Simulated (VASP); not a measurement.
# NaCl (Fm-3m) in VASP: single point with r2SCAN

Aim: the single point of NaCl with r2SCAN.

Everything below comes from runs of VASP 6.6.1. Logs are shortened: lines on timing, memory, paths and dates and some standing lists are left out, and cuts for length are marked.

## (1) The cell of the first run

The structure is cubic, space group Fm-3m (No. 225). The conventional cell has a = 5.600 Å, b = 5.600 Å, c = 5.600 Å, α = 90.00°, β = 90.00°, γ = 90.00°. Within 3.7 Å of Cl (site symmetry m-3m) lie 6 Na at 2.80 Å. Na (site symmetry m-3m) has 6 Cl at 2.80 Å within 3.7 Å.

## (2) Single point, r2SCAN

POSCAR

```
NaCl
1.0
   11.2000000000      0.0000000000      0.0000000000
    0.0000000000     11.2000000000      0.0000000000
    0.0000000000      0.0000000000     11.2000000000
Cl Na
32 32
Direct
    0.2500000000      0.0000000000      0.0000000000
    0.2500000000      0.0000000000      0.5000000000
    0.2500000000      0.5000000000      0.0000000000
    0.2500000000      0.5000000000      0.5000000000
    0.7500000000      0.0000000000      0.0000000000
    0.7500000000      0.0000000000      0.5000000000
    0.7500000000      0.5000000000      0.0000000000
    0.7500000000      0.5000000000      0.5000000000
    0.0000000000      0.2500000000      0.0000000000
    0.0000000000      0.2500000000      0.5000000000
    0.0000000000      0.7500000000      0.0000000000
    0.0000000000      0.7500000000      0.5000000000
    0.5000000000      0.2500000000      0.0000000000
    0.5000000000      0.2500000000      0.5000000000
    0.5000000000      0.7500000000      0.0000000000
    0.5000000000      0.7500000000      0.5000000000
    0.0000000000      0.0000000000      0.2500000000
    0.0000000000      0.0000000000      0.7500000000
    0.0000000000      0.5000000000      0.2500000000
    0.0000000000      0.5000000000      0.7500000000
    0.5000000000      0.0000000000      0.2500000000
    0.5000000000      0.0000000000      0.7500000000
    0.5000000000      0.5000000000      0.2500000000
    0.5000000000      0.5000000000      0.7500000000
    0.2500000000      0.2500000000      0.2500000000
    0.2500000000      0.2500000000      0.7500000000
    0.2500000000      0.7500000000      0.2500000000
    0.2500000000      0.7500000000      0.7500000000
    0.7500000000      0.2500000000      0.2500000000
    0.7500000000      0.2500000000      0.7500000000
    0.7500000000      0.7500000000      0.2500000000
    0.7500000000      0.7500000000      0.7500000000
    0.0000000000      0.0000000000      0.0000000000
    0.0000000000      0.0000000000      0.5000000000
    0.0000000000      0.5000000000      0.0000000000
    0.0000000000      0.5000000000      0.5000000000
    0.5000000000      0.0000000000      0.0000000000
    0.5000000000      0.0000000000      0.5000000000
    0.5000000000      0.5000000000      0.0000000000
    0.5000000000      0.5000000000      0.5000000000
    0.2500000000      0.2500000000      0.0000000000
    0.2500000000      0.2500000000      0.5000000000
    0.2500000000      0.7500000000      0.0000000000
    0.2500000000      0.7500000000      0.5000000000
    0.7500000000      0.2500000000      0.0000000000
    0.7500000000      0.2500000000      0.5000000000
    0.7500000000      0.7500000000      0.0000000000
    0.7500000000      0.7500000000      0.5000000000
    0.2500000000      0.0000000000      0.2500000000
    0.2500000000      0.0000000000      0.7500000000
    0.2500000000      0.5000000000      0.2500000000
    0.2500000000      0.5000000000      0.7500000000
    0.7500000000      0.0000000000      0.2500000000
    0.7500000000      0.0000000000      0.7500000000
    0.7500000000      0.5000000000      0.2500000000
    0.7500000000      0.5000000000      0.7500000000
    0.0000000000      0.2500000000      0.2500000000
    0.0000000000      0.2500000000      0.7500000000
    0.0000000000      0.7500000000      0.2500000000
    0.0000000000      0.7500000000      0.7500000000
    0.5000000000      0.2500000000      0.2500000000
    0.5000000000      0.2500000000      0.7500000000
    0.5000000000      0.7500000000      0.2500000000
    0.5000000000      0.7500000000      0.7500000000
```

INCAR.step1

```
PREC = Accurate
ENCUT = 520
ISMEAR = -1
SIGMA = 0.05
LREAL = Auto
LASPH = T
NELM = 100
NBANDS = 262
GGA = PE
ALGO = Normal
EDIFF = 1E-4
LWAVE = T
LCHARG = F
```

INCAR.step2

```
PREC = Accurate
ENCUT = 520
EDIFF = 1E-7
ISMEAR = -1
SIGMA = 0.05
LREAL = Auto
LASPH = T
NELM = 100
ALGO = Normal
ISIF = 2
LWAVE = F
LCHARG = T
METAGGA = R2SCAN
LMIXTAU = T
LELF = T
LVHAR = T
NBANDS = 262
ISTART = 1
```

KPOINTS

```
regular mesh
0
Gamma
  1 1 1
```

Potentials or basis: VASP PAW PBE potentials, release 64 (Cl, Na_pv).

Run with:

```
$ cat potpaw_PBE.64/Cl/POTCAR potpaw_PBE.64/Na_pv/POTCAR > POTCAR
$ cp INCAR.step1 INCAR
$ mpirun -np 1 vasp_gam > vasp.out
$ cp INCAR.step2 INCAR
$ mpirun -np 1 vasp_gam > vasp.out
```

OUTCAR:

```text
PREC = Accurate
   ENCUT = 520
   EDIFF = 1E-7
   ISMEAR = -1
   LREAL = Auto
   LASPH = T
   NELM = 100
   ISIF = 2
   METAGGA = R2SCAN
   ISTART = 1

 ion  position               nearest neighbor table
   1  0.250  0.000  0.000-
   2  0.250  0.000  0.500-
   3  0.250  0.500  0.000-
   4  0.250  0.500  0.500-
   5  0.750  0.000  0.000-
   6  0.750  0.000  0.500-
[... 56 lines left out ...]
  63  0.500  0.750  0.250-
  64  0.500  0.750  0.750-

  LATTYP: Found a simple cubic cell.
 ALAT       =    11.2000000000

  Lattice vectors:

 A1 = (  11.2000000000,   0.0000000000,   0.0000000000)
 A2 = (   0.0000000000,  11.2000000000,   0.0000000000)
 A3 = (   0.0000000000,   0.0000000000,  11.2000000000)

Analysis of symmetry for initial positions (statically):
=====================================================================
 Subroutine PRICEL returns following result:

  LATTYP: Found a face centered cubic cell.
 ALAT       =     5.6000000000

  Lattice vectors:

 A1 = (   2.8000000000,  -2.8000000000,   0.0000000000)
 A2 = (   2.8000000000,   0.0000000000,   2.8000000000)
 A3 = (   0.0000000000,  -2.8000000000,   2.8000000000)

  32 primitive cells build up your supercell.

 Routine SETGRP: Setting up the symmetry group for a
 simple cubic supercell.

 Subroutine GETGRP returns: Found 48 space group operations
 (whereof 48 operations were pure point group operations)
 out of a pool of 48 trial point group operations.

The static configuration has the point symmetry O_h .

Analysis of symmetry for dynamics (positions and initial velocities):
=====================================================================
 Subroutine PRICEL returns following result:

  LATTYP: Found a face centered cubic cell.
 ALAT       =     5.6000000000

  Lattice vectors:

 A1 = (   2.8000000000,  -2.8000000000,   0.0000000000)
 A2 = (   2.8000000000,   0.0000000000,   2.8000000000)
 A3 = (   0.0000000000,  -2.8000000000,   2.8000000000)

  32 primitive cells build up your supercell.

 Routine SETGRP: Setting up the symmetry group for a
 simple cubic supercell.

 Subroutine GETGRP returns: Found 48 space group operations
 (whereof 48 operations were pure point group operations)
 out of a pool of 48 trial point group operations.

The dynamic configuration has the point symmetry O_h .

 Subroutine INISYM returns: Found 48 space group operations
 (whereof 48 operations are pure point group operations),
 and found    32 'primitive' translations

----------------------------------------------------------------------------------------

                                     Primitive cell

  volume of cell :      43.9040

  direct lattice vectors                    reciprocal lattice vectors
     2.800000000 -2.800000000  0.000000000     0.178571429 -0.178571429 -0.178571429
     2.800000000  0.000000000  2.800000000     0.178571429  0.178571429  0.178571429
     0.000000000 -2.800000000  2.800000000    -0.178571429 -0.178571429  0.178571429

  length of vectors
     3.959797975  3.959797975  3.959797975     0.309294787  0.309294787  0.309294787

  position of ions in fractional coordinates (direct lattice)
     0.500000000  0.500000000  0.500000000
     0.000000000  0.000000000  0.000000000

  ion indices of the primitive-cell ions
   primitive index   ion index
                 1           1
                 2          33

----------------------------------------------------------------------------------------

 KPOINTS: regular mesh

Automatic generation of k-mesh.
 Grid dimensions read from file:
 generate k-points for:    1    1    1

 Generating k-lattice:

  Cartesian coordinates                     Fractional coordinates (reciprocal lattice)
     0.089285714  0.000000000  0.000000000     1.000000000  0.000000000  0.000000000
     0.000000000  0.089285714  0.000000000     0.000000000  1.000000000  0.000000000
     0.000000000  0.000000000  0.089285714     0.000000000  0.000000000  1.000000000

  Length of vectors
     0.089285714  0.089285714  0.089285714

  Shift w.r.t. Gamma in fractional coordinates (k-lattice)
     0.000000000  0.000000000  0.000000000

 Subroutine IBZKPT returns following result:
 ===========================================

 Found      1 irreducible k-points:

 Following reciprocal coordinates:
            Coordinates               Weight
  0.000000  0.000000  0.000000      1.000000
   k-points           NKPTS =      1   k-points in BZ     NKDIM =      1   number of bands    NBANDS=    262
   number of dos      NEDOS =    301   number of ions     NIONS =     64
   total plane-waves  NPLWV = 592704
   dimension x,y,z NGX =    84 NGY =   84 NGZ =   84
   dimension x,y,z NGXF=   168 NGYF=  168 NGZF=  168
   ions per type =              32  32
   NGX,Y,Z   is equivalent  to a cutoff of  12.47, 12.47, 12.47 a.u.
   NGXF,Y,Z  is equivalent  to a cutoff of  24.94, 24.94, 24.94 a.u.
 SYSTEM =  unknown system
   PREC   = accura    normal or accurate (medium, high low for compatibility)
   ISTART =      1    job   : 0-new  1-cont  2-samecut
   ICHARG =      0    charge: 1-file 2-atom 10-const
   ISPIN  =      1    spin polarized calculation?
   LNONCOLLINEAR =      F non collinear calculations
   LSORBIT =      F    spin-orbit coupling
   LASPH  =      T    aspherical Exc in radial PAW
   ENCUT  =  520.0 eV  38.22 Ry    6.18 a.u.  20.82 20.82 20.82*2*pi/ulx,y,z
   NELM   =    100;   NELMIN=  2; NELMDL=  0     # of ELM steps
   EDIFF  = 0.1E-06   stopping-criterion for ELM
   LREAL  =      T    real-space projection
   EDIFFG = 0.1E-05   stopping-criterion for IOM
   NSW    =      0    number of steps for IOM
   IBRION =     -1    ionic relax: 0-MD 1-quasi-New 2-CG
   NFREE  =      0    steps in history (QN), initial steepest desc. (CG)
   ISIF   =      2    stress and relaxation
   ISYM   =      2    0-nonsym 1-usesym 2-fastsym
   POTIM  = 0.5000    time-step for ionic-motion
   TEBEG  =    0.0;   TEEND  =   0.0 temperature during run
   PSTRESS=    0.0 pullay stress
   NELECT =     448.0000    total number of electrons
   NUPDOWN=      -1.0000    fix difference up-down
   EMIN   =  10.00;   EMAX   =-10.00  energy-range for DOS
   EFERMI =   0.00;   METHOD = LEGACY
   ISMEAR =    -1;   SIGMA  =   0.05  broadening in eV -4-tet -1-fermi 0-gaus
   EFERMI_NEDOS =   21; number of points for ismear=-14 and -15
   IALGO  =     38    algorithm
   IMIX   =      4    mixing-type and parameters
     AMIX     =   0.40;   BMIX     =  1.00
     AMIX_MAG =   1.60;   BMIX_MAG =  1.00
  volume/ion in A,a.u.               =      21.95       148.14
  Fermi-wavevector in a.u.,A,eV,Ry     =   1.118449  2.113562 17.019908  1.250928
  Thomas-Fermi vector in A             =   2.255080
   LORBIT       =      0    0 simple, 1 ext, 2 COOP (PROOUT), +10 PAW based schemes
   METAGGA = R2SCAN    functional components
   LHFCALC =     F    Hartree Fock is set to
   AEXX    =    0.0000 exact exchange contribution
   IVDW    =     0    specifies the selected vdW correction
   LEPSILON=     F    determine dielectric tensor
   LRPA    =     F    only Hartree local field effects (RPA)
 non-spin polarized calculation
  energy-cutoff  :      520.00
  volume of cell :     1404.93
 maximum number of plane-waves:     18853
 NGX is ok and might be reduce to    84

 number of electron     447.9999304 magnetization

 Free energy of the ion-electron system (eV)
  ---------------------------------------------------
  ext. energy  EPLUGINS =         0.00000000
  ---------------------------------------------------
  free energy    TOTEN  =      -441.18067128 eV

  energy without entropy =     -441.18067128  energy(sigma->0) =     -441.18067128

 E-fermi :   0.2646     XC(G=0):  -8.7434

 val. band max:       -1.0369698866   @ k =   0.0000   0.0000   0.0000
 cond. band min:       4.9720061274   @ k =   0.0000   0.0000   0.0000
 fundamental gap:      6.0089760140
 Fermi energy:         0.2645926913

 k-point     1 :       0.0000    0.0000    0.0000
  band No.  band energies     occupation
      1     -22.5531      2.00000
      2     -22.5531      2.00000
      3     -22.5531      2.00000
      4     -22.5531      2.00000
      5     -22.5434      2.00000
      6     -22.5434      2.00000
[... 228 lines left out ...]
    235       6.9933      0.00000
    236       7.4672      0.00000
 [bands above 236 left out]

------------------------ aborting loop because EDIFF is reached ----------------------------------------

  FORCE on cell =-STRESS in cart. coord.  units (eV):
  Direction    XX          YY          ZZ          XY          YZ          ZX
  --------------------------------------------------------------------------------------
  -------------------------------------------------------------------------------------
  Total       -0.5938901     -0.5938901     -0.5938901      0.0000000      0.0000000     -0.0000000
  in kB       -0.6772712     -0.6772712     -0.6772712      0.0000000      0.0000000     -0.0000000
  external PRESSURE =      -0.6772712 kB  Pullay stress =       0.0000000 kB

 VOLUME and BASIS-vectors are now :
 -----------------------------------------------------------------------------
  energy-cutoff  :      520.00
  volume of cell :     1404.93
      direct lattice vectors                 reciprocal lattice vectors
    11.200000000  0.000000000  0.000000000     0.089285714  0.000000000  0.000000000
     0.000000000 11.200000000  0.000000000     0.000000000  0.089285714  0.000000000
     0.000000000  0.000000000 11.200000000     0.000000000  0.000000000  0.089285714

 POSITION                                       TOTAL-FORCE (eV/Angst)
 -----------------------------------------------------------------------------------
      2.80000      0.00000      0.00000        -0.000000      0.000000     -0.000000
      2.80000      0.00000      5.60000         0.000000      0.000000      0.000000
      2.80000      5.60000      0.00000         0.000000      0.000000      0.000000
      2.80000      5.60000      5.60000        -0.000000     -0.000000      0.000000
      8.40000      0.00000      0.00000        -0.000000      0.000000      0.000000
      8.40000      0.00000      5.60000         0.000000     -0.000000     -0.000000
[... 56 lines left out ...]
      5.60000      8.40000      2.80000        -0.000000     -0.000000     -0.000000
      5.60000      8.40000      8.40000         0.000000      0.000000      0.000000
 -----------------------------------------------------------------------------------
    total drift:                                0.000000      0.000000      0.000000

  FREE ENERGIE OF THE ION-ELECTRON SYSTEM (eV)
  ---------------------------------------------------
  free  energy   TOTEN  =      -441.1806712817 eV

  energy  without entropy=     -441.1806712817  energy(sigma->0) =     -441.18067128
```

It took 65 min on 1 thread of Intel Xeon 8259CL, shared host; peak memory 1.3 GiB.

What came out:

```yaml
Free_energy: -441.1807 eV
Pressure: -0.1 GPa
Band_gap_on_the_k_mesh: 6.01 eV
```

Levels at points of the mesh, in eV from the valence-band top:
| k point | band 221 | band 222 | band 223 | band 224 | band 225 | band 226 | band 227 | band 228 |
| --- | --- | --- | --- | --- | --- | --- | --- | --- |
| (0.00, 0.00, 0.00) | -0.29 | 0.00 | 0.00 | 0.00 | 6.01 | 7.98 | 7.98 | 7.98 |

Caveat: the k points lie up to 0.56 Å⁻¹ apart; the PAW data sets were made with another functional, which shifts forces and pressure a little; an odd mesh through Γ misses points on the zone boundary, where band edges can lie.
